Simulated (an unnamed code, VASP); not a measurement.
CoO: VASP beside the unnamed code

File INCAR:

```
PREC = Accurate
ENCUT = 520
EDIFF = 1E-6
ISMEAR = -1
SIGMA = 0.05
LREAL = F
LASPH = T
NELM = 150
ALGO = Normal
ISIF = 2
LWAVE = F
LCHARG = F
ISPIN = 2
MAGMOM = 2 0
LORBIT = 11
LMAXMIX = 4
GGA = PS
NBANDS = 18
```

KPOINTS

```
regular mesh
0
Gamma
  11 11 11
```

The input POSCAR:

```
CoO
1.0
    1.4953654176      0.8633496264      2.4235510644
   -1.4953654176      0.8633496264      2.4235510644
    0.0000000000     -1.7266992528      2.4235510644
Co O
1 1
Direct
    0.0000000000      0.0000000000      0.0000000000
    0.5000000000      0.5000000000      0.5000000000
```

input.yaml

```yaml
crystal:
  lattice:
    - [1.4953654176, 0.8633496264, 2.4235510644]
    - [-1.4953654176, 0.8633496264, 2.4235510644]
    - [0.0, -1.7266992528, 2.4235510644]
  atoms:
    - { symbol: Co, position: [0.0, 0.0, 0.0], spin: 2.0 }
    - { symbol: O, position: [0.5, 0.5, 0.5] }
kpoints:
  mp_grid: { grid: [11, 11, 11] }
scf:
  occupations: { method: fermi_dirac, width: 0.05 }
hamiltonian:
  xc: pbesol
  pseudopotentials: { kind: all_electron, lapw: { basis_error: 0.0005 } }
magnetization:
  spin_polarized: true
output:
  forces: true
  stress: true
  eigenvalues: true
```

Change from the starting cell: volume scaled by 0.98.

Alike in both runs: task single point; functional PBEsol; k mesh 11 × 11 × 11; occupations fermi-dirac, width 0.05 eV; collinear spin.

```csv
,VASP,unnamed code
version,VASP 6.6.1,unnamed code
potentials or method,"VASP PAW PBE potentials, release 64 (Co, O), cutoff 520 eV","all-electron LAPW, scalar-relativistic"
```

```csv
,VASP,unnamed code,unnamed code less VASP
gap on the k mesh at the Fermi level (eV),none,none,-
pressure (GPa),-6.8,-6.0,+0.76
"traceless stress, the component that is largest in VASP (GPa)",-0.26,-0.30,-0.035
net moment per atom (μB),1.43,1.44,+0.014
size of the moment on the site where the two differ most (μB),2.51,2.55,+0.033
```

VASP's potentials were made for PBE, not for PBEsol. Site moments also hang on the region over which each program counts them. A gap of «none» marks a metal or a gap that the smearing closes. The unnamed code ran all-electron here, and VASP with PAW potentials.

Run times:

- unnamed code: 27 s of wall time on 2 threads of an Arm Neoverse V2, started by `dft run input.yaml --threads 2 --pin off --max-ram 6144MiB --backend cpu --events-out ev --progress --plain --runs-dir out`.

Each time is that of a single run on a host shared with other jobs, which can slow it. A time includes anything else that the run computed. The unnamed code was a development build. These times show the scale of the cost.
